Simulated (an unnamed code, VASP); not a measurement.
# Li2Sn in VASP and in the unnamed code

File INCAR:

```
  ALGO = Normal
  EDIFF = 1E-6
  EDIFFG = -0.04
  ENCUT = 600
  GGA = PE
  IBRION = 2
  ISIF = 3
  ISMEAR = 0
  LASPH = True
  LCHARG = False
  LREAL = False
  LWAVE = False
  NELM = 100
  NSW = 90
  PREC = Accurate
  SIGMA = 0.1
```

Contents of KPOINTS:

```
k-points
0
Gamma
  6 6 6
```

File POSCAR:

```
Li2Sn
1.0
   -1.9372245317      1.9372245317      6.7356818061
    1.9372245317     -1.9372245317      6.7356818061
    1.9372245317      1.9372245317     -6.7356818061
Li Sn
4 2
Direct
    0.4165000000      0.4165000000      0.0000000000
    0.1665000000      0.6665000000      0.5000000000
    0.3335000000      0.8335000000      0.5000000000
    0.5835000000      0.5835000000      0.0000000000
    0.0000000000      0.0000000000      0.0000000000
    0.7500000000      0.2500000000      0.5000000000
```

Input for the unnamed code:

```yaml
crystal:
  lattice:
    - [-1.9372245317, 1.9372245317, 6.7356818061]
    - [1.9372245317, -1.9372245317, 6.7356818061]
    - [1.9372245317, 1.9372245317, -6.7356818061]
  atoms:
    - { symbol: Li, position: [0.4165, 0.4165, 0.0] }
    - { symbol: Li, position: [0.1665, 0.6665, 0.5] }
    - { symbol: Li, position: [0.3335, 0.8335, 0.5] }
    - { symbol: Li, position: [0.5835, 0.5835, 0.0] }
    - { symbol: Sn, position: [0.0, 0.0, 0.0] }
    - { symbol: Sn, position: [0.75, 0.25, 0.5] }
basis:
  ecutwfc: 420
kpoints:
  mp_grid: { grid: [6, 6, 6] }
hamiltonian:
  xc: pbe
scf:
  occupations: { method: gaussian, width: 0.1 }
  lower_state_search: "off"
output:
  forces: true
  stress: true
  eigenvalues: true
relax:
  adjacent_minimum: "off"
  f_tol: 0.04
  max_steps: 70
  cell: { stress_tol: 0.4 }
```

Alike in both runs: task relaxation of cell and atoms; functional PBE; k mesh 6 × 6 × 6; occupations gaussian, width 0.1 eV; no spin polarisation.

|  | VASP | unnamed code |
| --- | --- | --- |
| version | VASP 6.6.1 | unnamed code |
| potentials or method | VASP PAW PBE potentials, release 64 (Li_sv, Sn_d) | scalar-relativistic, plane waves, PAW |
| plane-wave cutoff (eV) | 600 | 420 |
| valence electrons in the cell | 40 | 40 |

|  | VASP | unnamed code | unnamed code less VASP |
| --- | --- | --- | --- |
| gap on the k mesh at the Fermi level, each at its own relaxed structure (eV) | none | none | - |
| relaxed volume (Å³/atom) | 19.19 | 21.78 | +2.590 |
| relaxed length of the cell vector where the two differ most in proportion (Å) | 9.317 | 11.619 | +2.3022 |

A gap of «none» marks a metal or a gap that the smearing closes. One of these differences is far larger than is usual between the two programs; its cause wasn't traced.

The k mesh is coarse, so the values compare programs but aren't converged. Noted on VASP's run: the cutoff is under 1.25 times that of the potentials, so the pressure is a little rough.

How long it took:

|  | VASP | unnamed code |
| --- | --- | --- |
| wall time | not given | 227 s |
| run on | 1 core | 1 thread |
| processor | Intel Xeon Platinum 8259CL (Skylake/Cascade Lake) | Arm Neoverse N1 |
| launch command | `mpirun -np 1 vasp_std > vasp.out` | `dft run input.yaml --threads 1 --pin off --max-ram 2560MiB --backend cpu --events-out ev --progress --plain --runs-dir out` |

Each run was timed once on a shared host, so it is rough. The unnamed code's time covers its whole relaxation, of 21 steps. The unnamed code was a development build.
